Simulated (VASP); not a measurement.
# LaBr (R-3m) in VASP: further runs, part 2 of 2

VASP 6.6.1.

### Step 4. Single point, LDA (43.24 Å³/atom)

This run uses another cell than the first one, of 43.24 Å³/atom.

INCAR

```
ALGO     = Normal         # electronic algorithm
EDIFF    = 1E-6           # SCF threshold, eV
ENCUT    = 520            # plane-wave cutoff, eV
GGA      = CA             # functional
ISIF     = 2              # what is computed and relaxed
ISMEAR   = -1             # smearing method
LASPH    = T              # aspherical terms in the spheres
LCHARG   = F              # write CHGCAR
LREAL    = F              # projectors in reciprocal space
LWAVE    = F              # write WAVECAR
NBANDS   = 26             # bands
NELM     = 80             # most SCF steps
PREC     = Accurate       # precision mode
SIGMA    = 0.05           # smearing width, eV
```

KPOINTS

```
k-points
0
Gamma
  8 8 8
```

POSCAR

```
LaBr
1.0
    2.1327370958      1.2313363364     10.9778444431
   -2.1327370958      1.2313363364     10.9778444431
    0.0000000000     -2.4626726727     10.9778444431
La Br
2 2
Direct
    0.8801070000      0.8801070000      0.8801070000
    0.1198930000      0.1198930000      0.1198930000
    0.6074260000      0.6074260000      0.6074260000
    0.3925740000      0.3925740000      0.3925740000
```

Potentials or basis: VASP PAW LDA potentials, release 64 (La, Br).

On the command line:

```sh
$ cat potpaw_LDA.64/La/POTCAR potpaw_LDA.64/Br/POTCAR > POTCAR
$ mpirun -np 1 vasp_std > vasp.out
```

OUTCAR:

```text
EDIFF = 1E-6
   ENCUT = 520
   GGA = CA
   ISIF = 2
   ISMEAR = -1
   LASPH = T
   LREAL = F
   NELM = 80
   PREC = Accurate

 ion  position               nearest neighbor table
   1  0.880  0.880  0.880-   3 3.17   3 3.17   3 3.17
   2  0.120  0.120  0.120-   4 3.17   4 3.17   4 3.17
   3  0.607  0.607  0.607-   1 3.17   1 3.17   1 3.17
   4  0.393  0.393  0.393-   2 3.17   2 3.17   2 3.17

  LATTYP: Found a trigonal (rhomboedric) cell.
 ALAT       =    11.2506811043
 COS(alpha) =     0.9281301048

  Lattice vectors:

 A1 = (   2.1327370958,   1.2313363364,  10.9778444431)
 A2 = (  -2.1327370958,   1.2313363364,  10.9778444431)
 A3 = (   0.0000000000,  -2.4626726727,  10.9778444431)

Analysis of symmetry for initial positions (statically):
=====================================================================
 Subroutine PRICEL returns:
 Original cell was already a primitive cell.

 Routine SETGRP: Setting up the symmetry group for a
[... 167 lines left out ...]
  free energy    TOTEN  =       -19.51353086 eV

  energy without entropy =      -19.44451408  energy(sigma->0) =      -19.47902247

 E-fermi :   3.4189     XC(G=0):  -8.1578

 val. band max:        3.4167004882   @ k =  -0.1250   0.3750   0.1250
 cond. band min:       3.4210473995   @ k =   0.5000   0.0000   0.0000
 fundamental gap:      0.0043469113
 Fermi energy:         3.4189425447

 k-point     1 :       0.0000    0.0000    0.0000
  band No.  band energies     occupation
      1     -29.8980      2.00000
      2     -29.8487      2.00000
      3     -13.9714      2.00000
      4     -13.6637      2.00000
      5     -13.4260      2.00000
      6     -13.4260      2.00000
[... 685 lines left out ...]
     25       4.4980      0.00000
     26       4.5166      0.00000

 [... further k-points ...]

------------------------ aborting loop because EDIFF is reached ----------------------------------------

  FORCE on cell =-STRESS in cart. coord.  units (eV):
  Direction    XX          YY          ZZ          XY          YZ          ZX
  --------------------------------------------------------------------------------------
  -------------------------------------------------------------------------------------
  Total       -5.2397600     -5.2397600     -4.7118230      0.0000000     -0.0000000      0.0000000
  in kB      -48.5332795    -48.5332795    -43.6432621      0.0000000     -0.0000000      0.0000000
  external PRESSURE =     -46.9032737 kB  Pullay stress =       0.0000000 kB

 VOLUME and BASIS-vectors are now :
 -----------------------------------------------------------------------------
  energy-cutoff  :      520.00
  volume of cell :      172.97
      direct lattice vectors                 reciprocal lattice vectors
     2.132737096  1.231336336 10.977844443     0.234440523  0.135354299  0.030364188
    -2.132737096  1.231336336 10.977844443    -0.234440523  0.135354299  0.030364188
     0.000000000 -2.462672673 10.977844443     0.000000000 -0.270708598  0.030364188

 POSITION                                       TOTAL-FORCE (eV/Angst)
 -----------------------------------------------------------------------------------
      0.00000      0.00000     28.98503         0.000000      0.000000      0.443570
      0.00000      0.00000      3.94850         0.000000     -0.000000     -0.443570
      0.00000      0.00000     20.00468         0.000000     -0.000000     -0.764448
      0.00000      0.00000     12.92885         0.000000      0.000000      0.764448
 -----------------------------------------------------------------------------------
    total drift:                               -0.000000     -0.000000     -0.000000

  FREE ENERGIE OF THE ION-ELECTRON SYSTEM (eV)
  ---------------------------------------------------
  free  energy   TOTEN  =       -19.5135308618 eV

  energy  without entropy=      -19.4445140832  energy(sigma->0) =      -19.47902247
```

OSZICAR:

```text
N       E                     dE             d eps       ncg     rms          rms(c)
DAV:   1     0.414846583561E+03    0.41485E+03   -0.13360E+04  3380   0.163E+03
DAV:   2     0.671848148720E+02   -0.34766E+03   -0.33648E+03  5036   0.285E+02
DAV:   3    -0.100756233046E+02   -0.77260E+02   -0.75544E+02  4972   0.169E+02
DAV:   4    -0.188990778088E+02   -0.88235E+01   -0.85556E+01  6306   0.516E+01
DAV:   5    -0.196929816150E+02   -0.79390E+00   -0.77905E+00  5576   0.156E+01    0.460E+00
DAV:   6    -0.195680704296E+02    0.12491E+00   -0.19528E+00  6360   0.821E+00    0.229E+00
DAV:   7    -0.195169830920E+02    0.51087E-01   -0.34567E-01  5304   0.300E+00    0.735E-01
DAV:   8    -0.195135516281E+02    0.34315E-02   -0.56759E-02  6328   0.161E+00    0.269E-01
DAV:   9    -0.195133016708E+02    0.24996E-03   -0.57018E-03  5536   0.469E-01    0.128E-01
DAV:  10    -0.195134299163E+02   -0.12825E-03   -0.15697E-03  5936   0.242E-01    0.510E-02
DAV:  11    -0.195135173825E+02   -0.87466E-04   -0.32248E-04  5944   0.116E-01    0.285E-02
DAV:  12    -0.195135276985E+02   -0.10316E-04   -0.70190E-05  5640   0.487E-02    0.178E-02
DAV:  13    -0.195135307952E+02   -0.30967E-05   -0.20393E-05  5072   0.249E-02    0.382E-03
DAV:  14    -0.195135308618E+02   -0.66512E-07   -0.15854E-06  3992   0.120E-02
   1 F= -.19513531E+02 E0= -.19479022E+02  d E =-.690168E-01
```

stdout:

```text
POSCAR found type information on POSCAR LaBr
 POSCAR found :  2 types and       4 ions
 scaLAPACK will be used
 LDA part: xc-table for (Slater(with rela. corr.)+CA(PZ))
 , standard interpolation
 POSCAR, INCAR and KPOINTS ok, starting setup
 FFT: planning ... GRIDC
 FFT: planning ... GRID_SOFT
 FFT: planning ... GRID
 WAVECAR not read
 entering main loop
```

Run time: 21 min. Hardware: 1 thread of Intel Xeon 6975P-C (Granite Rapids), shared host; peak memory 0.9 GiB.

What came out:

```yaml
Free_energy: -19.5135 eV
Pressure: -4.7 GPa
Largest_force: 0.764 eV/Å
Band_gap_on_the_k_mesh: zero (bands 18 and 19 overlap by 0.06 eV)
```

Forces on the atoms (eV/Å):
```
La   0.000  0.000  0.444
La   0.000  0.000 -0.444
Br   0.000  0.000 -0.764
Br   0.000  0.000  0.764
```

Stress tensor (GPa, compression positive):
```
-4.85  0.00  0.00
 0.00 -4.85  0.00
 0.00  0.00 -4.36
```

Levels at points of the mesh, in eV from the Fermi level:
```tsv
k point	band 14	band 15	band 16	band 17	band 18	band 19	band 20	band 21	band 22	band 23
(0.00, 0.00, 0.00)	-3.47	-3.42	-3.42	-1.29	-0.38	0.87	0.95	0.95	0.96	0.96
(0.50, 0.00, 0.00)	-3.90	-3.66	-3.63	-0.63	0.00	0.08	0.63	0.97	1.00	1.01
(0.50, 0.50, 0.00)	-3.87	-3.69	-3.60	-0.60	-0.06	0.07	0.65	0.97	0.99	1.02
(0.50, 0.50, 0.50)	-3.45	-3.44	-3.44	-1.09	-0.52	0.87	0.95	0.95	0.96	0.96
```

Caveat: the cell stands under tension; spin-orbit coupling is left out, which moves the levels of the heavy elements.

### Step 5. Summary

| cell | gap on the mesh (eV) | pressure (GPa) | largest force (eV/Å) |
| --- | --- | --- | --- |
| a = 10.899 Å, angles 21.9°, 4 atoms | none | -2.9 | 0.34 |
| a = 11.078 Å, angles 21.9°, 4 atoms | none | -3.9 | 0.57 |
| a = 11.251 Å, angles 21.9°, 4 atoms | none | -4.7 | 0.76 |

Alike in all rows: task single point; level LDA; potentials or basis VASP PAW LDA potentials, release 64 (La, Br); no spin polarisation; k mesh 8 × 8 × 8; cutoff (eV) 520; smearing fermi-dirac 0.05 eV.

Caveats: spin-orbit coupling is left out, which moves the levels of the heavy elements; the cell stands under tension (at least some runs).

Absolute energies hang on the potentials; compare differences alone.
